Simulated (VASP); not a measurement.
# Si5Mo2 (P-3m1) in VASP: single point with PBE

Aim: the single point of Si5Mo2 with PBE.

Program: VASP 6.6.1. These are calculated values, not measurements. Logs are shortened: lines on timing, memory, paths and dates and some standing lists are left out, and cuts for length are marked.

### 1 The cell of the first run

Symmetry: P-3m1, No. 164, trigonal system. Conventional cell: a = 5.004 Å, b = 5.004 Å, c = 4.692 Å, α = 90.00°, β = 90.00°, γ = 120.00°. Within 3.5 Å of Si (site symmetry 2/m) lie 10 Si at 2.50 to 3.43 Å and 4 Mo at 2.62 to 2.89 Å. Si (site symmetry -3m) has 8 Si at 2.35 to 2.50 Å within 3.1 Å. Within 3.1 Å of Si (site symmetry -3m) lie 2 Si at 2.35 Å and 6 Mo at 2.89 Å. Within 3.9 Å of Mo (site symmetry 3m) lie 15 Si at 2.62 to 3.82 Å and 3 Mo at 2.91 Å.

The cell was generated, and may not be a known phase.

### 2 Single point, PBE

INCAR reads:

```
PREC = Accurate
ENCUT = 500
EDIFF = 1E-6
ISMEAR = 0
SIGMA = 0.2
LREAL = False
LASPH = True
NELM = 120
ALGO = Normal
ISIF = 2
LWAVE = False
LCHARG = True
GGA = PE
LELF = True
LVHAR = True
NBANDS = 33
GGA_COMPAT = False
```

KPOINTS reads:

```
regular mesh
0
Gamma
  4 4 3
```

POSCAR reads:

```
Si5Mo2
1.0
    5.0037230446     -0.0000000033      0.0000000000
   -2.5018615194      4.3333512717      0.0000000000
    0.0000000000      0.0000000000      4.6917921655
Si Mo
5 2
Direct
    0.5000000000      0.0000000000      0.5000000000
    0.0000000000      0.5000000000      0.5000000000
    0.5000000000      0.5000000000      0.5000000000
    0.0000000000      0.0000000000      0.5000000000
    0.0000000000      0.0000000000      0.0000000000
    0.3333333333      0.6666666667      0.9662074520
    0.6666666667      0.3333333333      0.0337925480
```

Potentials or basis: VASP PAW PBE potentials, release 64 (Si, Mo_sv).

Run with:

```sh
$ cat potpaw_PBE.64/Si/POTCAR potpaw_PBE.64/Mo_sv/POTCAR > POTCAR
$ mpirun -np 1 vasp_std > vasp.out
```

OUTCAR:

```text
PREC = Accurate
   ENCUT = 500
   EDIFF = 1E-6
   ISMEAR = 0
   LREAL = False
   LASPH = True
   NELM = 120
   ISIF = 2
   GGA = PE

 ion  position               nearest neighbor table
   1  0.500  0.000  0.500-   3 2.50   3 2.50   2 2.50   2 2.50   4 2.50   4 2.50   7 2.62   6 2.62
                             6 2.89   7 2.89
   2  0.000  0.500  0.500-   4 2.50   4 2.50   1 2.50   1 2.50   3 2.50   3 2.50   7 2.62   6 2.62
                             6 2.89   7 2.89
   3  0.500  0.500  0.500-   1 2.50   1 2.50   4 2.50   4 2.50   2 2.50   2 2.50   7 2.62   6 2.62
                             6 2.89   7 2.89
   4  0.000  0.000  0.500-   5 2.35   5 2.35   2 2.50   2 2.50   3 2.50   3 2.50   1 2.50   1 2.50

   5  0.000  0.000  0.000-   4 2.35   4 2.35   7 2.89   6 2.89   6 2.89   7 2.89   7 2.89   6 2.89

   6  0.333  0.667  0.966-   1 2.62   2 2.62   3 2.62   1 2.89   2 2.89   3 2.89   5 2.89   5 2.89
                             5 2.89   7 2.91   7 2.91   7 2.91
   7  0.667  0.333  0.034-   1 2.62   2 2.62   3 2.62   1 2.89   2 2.89   3 2.89   5 2.89   5 2.89
                             5 2.89   6 2.91   6 2.91   6 2.91

  LATTYP: Found a hexagonal cell.
 ALAT       =     5.0037230446
 C/A-ratio  =     0.9376602429

  Lattice vectors:

 A1 = (   5.0037230446,  -0.0000000033,   0.0000000000)
 A2 = (  -2.5018615194,   4.3333512717,   0.0000000000)
 A3 = (   0.0000000000,   0.0000000000,   4.6917921655)

Analysis of symmetry for initial positions (statically):
=====================================================================
 Subroutine PRICEL returns:
 Original cell was already a primitive cell.

 Routine SETGRP: Setting up the symmetry group for a
 hexagonal supercell.

 Subroutine GETGRP returns: Found 12 space group operations
 (whereof 12 operations were pure point group operations)
 out of a pool of 24 trial point group operations.

The static configuration has the point symmetry D_3d.

Analysis of symmetry for dynamics (positions and initial velocities):
=====================================================================
 Subroutine PRICEL returns:
 Original cell was already a primitive cell.

 Routine SETGRP: Setting up the symmetry group for a
 hexagonal supercell.

 Subroutine GETGRP returns: Found 12 space group operations
 (whereof 12 operations were pure point group operations)
 out of a pool of 24 trial point group operations.

The dynamic configuration has the point symmetry D_3d.

 Subroutine INISYM returns: Found 12 space group operations
 (whereof 12 operations are pure point group operations),
 and found     1 'primitive' translations

----------------------------------------------------------------------------------------

                                     Primitive cell

  volume of cell :     101.7316

  direct lattice vectors                    reciprocal lattice vectors
     5.003723045 -0.000000003  0.000000000     0.199851189  0.115384138  0.000000000
    -2.501861519  4.333351272  0.000000000     0.000000000  0.230768276  0.000000000
     0.000000000  0.000000000  4.691792165     0.000000000  0.000000000  0.213138171

  length of vectors
     5.003723045  5.003723045  4.691792165     0.230768276  0.230768276  0.213138171

  position of ions in fractional coordinates (direct lattice)
     0.500000000  1.000000000  0.500000000
     0.000000000  0.500000000  0.500000000
     0.500000000  0.500000000  0.500000000
     0.000000000  0.000000000  0.500000000
     0.000000000  0.000000000  0.000000000
     0.333333333  0.666666667  0.966207452
     0.666666667  0.333333333  0.033792548

  ion indices of the primitive-cell ions
   primitive index   ion index
                 1           1
                 2           2
                 3           3
                 4           4
                 5           5
                 6           6
                 7           7

----------------------------------------------------------------------------------------

 KPOINTS: regular mesh

Automatic generation of k-mesh.
 Grid dimensions read from file:
 generate k-points for:    4    4    3

 Generating k-lattice:

  Cartesian coordinates                     Fractional coordinates (reciprocal lattice)
     0.049962797  0.028846034  0.000000000     0.250000000  0.000000000  0.000000000
     0.000000000  0.057692069  0.000000000    -0.000000000  0.250000000  0.000000000
     0.000000000  0.000000000  0.071046057     0.000000000  0.000000000  0.333333333

  Length of vectors
     0.057692069  0.057692069  0.071046057

  Shift w.r.t. Gamma in fractional coordinates (k-lattice)
     0.000000000  0.000000000  0.000000000

 Subroutine IBZKPT returns following result:
 ===========================================

 Found      9 irreducible k-points:

 Following reciprocal coordinates:
            Coordinates               Weight
  0.000000  0.000000  0.000000      1.000000
  0.250000 -0.000000  0.000000      6.000000
  0.500000 -0.000000  0.000000      3.000000
  0.250000  0.250000  0.000000      6.000000
  0.000000  0.000000  0.333333      2.000000
  0.250000 -0.000000  0.333333      6.000000
 -0.000000  0.250000  0.333333      6.000000
  0.500000 -0.000000  0.333333      6.000000
  0.250000  0.250000  0.333333     12.000000
   k-points           NKPTS =      9   k-points in BZ     NKDIM =      9   number of bands    NBANDS=     33
   number of dos      NEDOS =    301   number of ions     NIONS =      7
   total plane-waves  NPLWV =  46656
   dimension x,y,z NGX =    36 NGY =   36 NGZ =   36
   dimension x,y,z NGXF=    72 NGYF=   72 NGZF=   72
   ions per type =               5   2
   NGX,Y,Z   is equivalent  to a cutoff of  11.96, 11.96, 12.76 a.u.
   NGXF,Y,Z  is equivalent  to a cutoff of  23.92, 23.92, 25.51 a.u.
 SYSTEM =  unknown system
   PREC   = accura    normal or accurate (medium, high low for compatibility)
   ISTART =      0    job   : 0-new  1-cont  2-samecut
   ICHARG =      2    charge: 1-file 2-atom 10-const
   ISPIN  =      1    spin polarized calculation?
   LNONCOLLINEAR =      F non collinear calculations
   LSORBIT =      F    spin-orbit coupling
   LASPH  =      T    aspherical Exc in radial PAW
   ENCUT  =  500.0 eV  36.75 Ry    6.06 a.u.   9.12  9.12  8.55*2*pi/ulx,y,z
   NELM   =    120;   NELMIN=  2; NELMDL= -5     # of ELM steps
   EDIFF  = 0.1E-05   stopping-criterion for ELM
   LREAL  =      F    real-space projection
   EDIFFG = 0.1E-04   stopping-criterion for IOM
   NSW    =      0    number of steps for IOM
   IBRION =     -1    ionic relax: 0-MD 1-quasi-New 2-CG
   NFREE  =      0    steps in history (QN), initial steepest desc. (CG)
   ISIF   =      2    stress and relaxation
   ISYM   =      2    0-nonsym 1-usesym 2-fastsym
   POTIM  = 0.5000    time-step for ionic-motion
   TEBEG  =    0.0;   TEEND  =   0.0 temperature during run
   PSTRESS=    0.0 pullay stress
   NELECT =      48.0000    total number of electrons
   NUPDOWN=      -1.0000    fix difference up-down
   EMIN   =  10.00;   EMAX   =-10.00  energy-range for DOS
   EFERMI =   0.00;   METHOD = LEGACY
   ISMEAR =     0;   SIGMA  =   0.20  broadening in eV -4-tet -1-fermi 0-gaus
   EFERMI_NEDOS =   21; number of points for ismear=-14 and -15
   IALGO  =     38    algorithm
   IMIX   =      4    mixing-type and parameters
     AMIX     =   0.40;   BMIX     =  1.00
     AMIX_MAG =   1.60;   BMIX_MAG =  1.00
  volume/ion in A,a.u.               =      14.53        98.07
  Fermi-wavevector in a.u.,A,eV,Ry     =   1.274490  2.408438 22.100297  1.624326
  Thomas-Fermi vector in A             =   2.407256
   LORBIT       =      0    0 simple, 1 ext, 2 COOP (PROOUT), +10 PAW based schemes
   GGA     = PE    functional components
   LHFCALC =     F    Hartree Fock is set to
   AEXX    =    0.0000 exact exchange contribution
   IVDW    =     0    specifies the selected vdW correction
   LEPSILON=     F    determine dielectric tensor
   LRPA    =     F    only Hartree local field effects (RPA)
 non-spin polarized calculation
 Gauss-broadening in eV      SIGMA  =   0.20
  energy-cutoff  :      500.00
  volume of cell :      101.73
 maximum number of plane-waves:      2610
   NGX = 19   NGY = 19   NGZ = 17

 number of electron      47.9999997 magnetization

 Free energy of the ion-electron system (eV)
  ---------------------------------------------------
  ext. energy  EPLUGINS =         0.00000000
  ---------------------------------------------------
  free energy    TOTEN  =       -46.92864896 eV

  energy without entropy =      -46.83652684  energy(sigma->0) =      -46.88258790

 E-fermi :  10.8713     XC(G=0): -11.8924

 val. band max:       10.8454394056   @ k =   0.2500  -0.0000   0.3333
 cond. band min:      10.8754222224   @ k =  -0.0000   0.2500   0.3333
 fundamental gap:      0.0299828169
 Fermi energy:        10.8712843733

 k-point     1 :       0.0000    0.0000    0.0000
  band No.  band energies     occupation
      1     -50.1527      2.00000
      2     -50.0718      2.00000
      3     -24.3810      2.00000
      4     -24.3810      2.00000
      5     -24.2731      2.00000
      6     -24.1888      2.00000
[... 25 lines left out ...]
     32      15.3702      0.00000
     33      15.6653      0.00000

 k-point     2 :       0.2500   -0.0000    0.0000
  band No.  band energies     occupation
      1     -50.1424      2.00000
      2     -50.0822      2.00000
      3     -24.3965      2.00000
      4     -24.3511      2.00000
      5     -24.2567      2.00000
      6     -24.2032      2.00000
[... 25 lines left out ...]
     32      14.9501      0.00000
     33      15.1376      0.00000
[... 214 lines left out ...]
     32      14.7710      0.00000
     33      14.9549      0.00000

 k-point     9 :       0.2500    0.2500    0.3333
  band No.  band energies     occupation
      1     -50.1258      2.00000
      2     -50.0988      2.00000
      3     -24.4191      2.00000
      4     -24.2958      2.00000
      5     -24.2318      2.00000
      6     -24.2270      2.00000
[... 25 lines left out ...]
     32      15.3236      0.00000
     33      15.4883      0.00000

------------------------ aborting loop because EDIFF is reached ----------------------------------------

  FORCE on cell =-STRESS in cart. coord.  units (eV):
  Direction    XX          YY          ZZ          XY          YZ          ZX
  --------------------------------------------------------------------------------------
  -------------------------------------------------------------------------------------
  Total        0.4022439      0.4022439      0.0777635      0.0000000     -0.0000000      0.0000000
  in kB        6.3349630      6.3349630      1.2247028      0.0000000     -0.0000000      0.0000000
  external PRESSURE =       4.6315430 kB  Pullay stress =       0.0000000 kB

 VOLUME and BASIS-vectors are now :
 -----------------------------------------------------------------------------
  energy-cutoff  :      500.00
  volume of cell :      101.73
      direct lattice vectors                 reciprocal lattice vectors
     5.003723045 -0.000000003  0.000000000     0.199851189  0.115384138  0.000000000
    -2.501861519  4.333351272  0.000000000     0.000000000  0.230768276  0.000000000
     0.000000000  0.000000000  4.691792165     0.000000000  0.000000000  0.213138171

 POSITION                                       TOTAL-FORCE (eV/Angst)
 -----------------------------------------------------------------------------------
      2.50186     -0.00000      2.34590        -0.000000     -0.000000      0.000000
     -1.25093      2.16668      2.34590        -0.000000     -0.000000      0.000000
      1.25093      2.16668      2.34590        -0.000000     -0.000000      0.000000
      0.00000      0.00000      2.34590        -0.000000     -0.000000      0.000000
      0.00000      0.00000      0.00000        -0.000000     -0.000000      0.000000
      0.00000      2.88890      4.53324         0.000000     -0.000000      0.034033
      2.50186      1.44445      0.15855         0.000000      0.000000     -0.034033
 -----------------------------------------------------------------------------------
    total drift:                                0.000000     -0.000000     -0.000000

  FREE ENERGIE OF THE ION-ELECTRON SYSTEM (eV)
  ---------------------------------------------------
  free  energy   TOTEN  =       -46.9286489603 eV

  energy  without entropy=      -46.8365268386  energy(sigma->0) =      -46.88258790
```

Wall time 23 s (1 thread of Intel Xeon 8481C, shared host); peak memory 0.2 GiB.

Results:

```yaml
Free_energy: -46.9286 eV
Pressure: 0.5 GPa
Largest_force: 0.034 eV/Å
Band_gap_on_the_k_mesh: zero (bands 24 and 25 overlap by 0.40 eV)
```

Forces on the atoms (eV/Å):
```
Si   0.000  0.000  0.000
Si   0.000  0.000  0.000
Si   0.000  0.000  0.000
Si   0.000  0.000  0.000
Si   0.000  0.000  0.000
Mo   0.000  0.000  0.034
Mo   0.000  0.000 -0.034
```

Stress tensor (GPa, compression positive):
```
0.63 0.00 0.00
0.00 0.63 0.00
0.00 0.00 0.12
```

Levels at points of the mesh, in eV from the Fermi level:
| k point | band 21 | band 22 | band 23 | band 24 | band 25 | band 26 | band 27 | band 28 |
| --- | --- | --- | --- | --- | --- | --- | --- | --- |
| (0.00, 0.00, 0.00) | -1.64 | -1.37 | -1.37 | -0.54 | -0.05 | 0.04 | 0.04 | 2.49 |
| (0.50, 0.00, 0.00) | -1.16 | -0.81 | -0.50 | -0.29 | 0.64 | 0.96 | 1.37 | 1.39 |

Caveat: the k points lie up to 0.45 Å⁻¹ apart.

The gap in the log of VASP goes by the Fermi energy; the results here count the filled bands.